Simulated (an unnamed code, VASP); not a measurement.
**Two plane-wave programs on CsBe3Ag**

```xyz
5
Lattice="4.3187 0.0000 0.0000 0.0000 4.3187 0.0000 0.0000 0.0000 4.3187" Properties=species:S:1:pos:R:3 pbc="T T T"
Cs    0.0000    0.0000    0.0000
Be    0.0000    2.1594    2.1594
Be    2.1594    0.0000    2.1594
Be    2.1594    2.1594    0.0000
Ag    2.1594    2.1594    2.1594
```

Change from the starting cell: species swapped into the TlCuCl3 type (Pm-3m, No. 221).

Alike in both runs: task relaxation of cell and atoms; functional PBE; k mesh 4 × 4 × 4; occupations gaussian, width 0.1 eV; no spin polarisation.

|  | VASP | unnamed code |
| --- | --- | --- |
| version | VASP 6.6.1 | unnamed code |
| potentials or method | VASP PAW PBE potentials, release 64 (Cs_sv, Be, Ag) | scalar-relativistic, plane waves, PAW |
| plane-wave cutoff (eV) | 600 | 420 |
| valence electrons in the cell | 26 | 34 |

```tsv
	VASP	unnamed code	unnamed code less VASP
gap on the k mesh at the Fermi level, each at its own relaxed structure (eV)	0.43	0.46	+0.033
relaxed volume (Å³/atom)	20.83	20.71	-0.125
relaxed length of the cell vector where the two differ most in proportion (Å)	4.705	4.696	-0.0094
```

VASP's potentials hold 26 valence electrons a cell and the unnamed code's 34, so a difference there can come from the potentials and not from the codes.

Spin-orbit coupling is off throughout. Noted on VASP's run: the volume moved by over 15 %.

Cost of the runs:

|  | VASP | unnamed code |
| --- | --- | --- |
| wall time | not given | 4.9 s |
| run on | 1 core | 1 thread |
| processor | Intel Xeon 6975P-C (Granite Rapids) | Intel Xeon 6975P-C (Granite Rapids) |
| launch command | `mpirun -np 1 vasp_std > vasp.out` | `dft run input.yaml --threads 1 --pin off --max-ram 2560MiB --backend cpu --events-out ev --progress --plain --runs-dir out` |

Each time is that of a single run on a host shared with other jobs, which can slow it. The unnamed code's time covers its whole relaxation, of 5 steps. The unnamed code was a development build. These times show the scale of the cost.
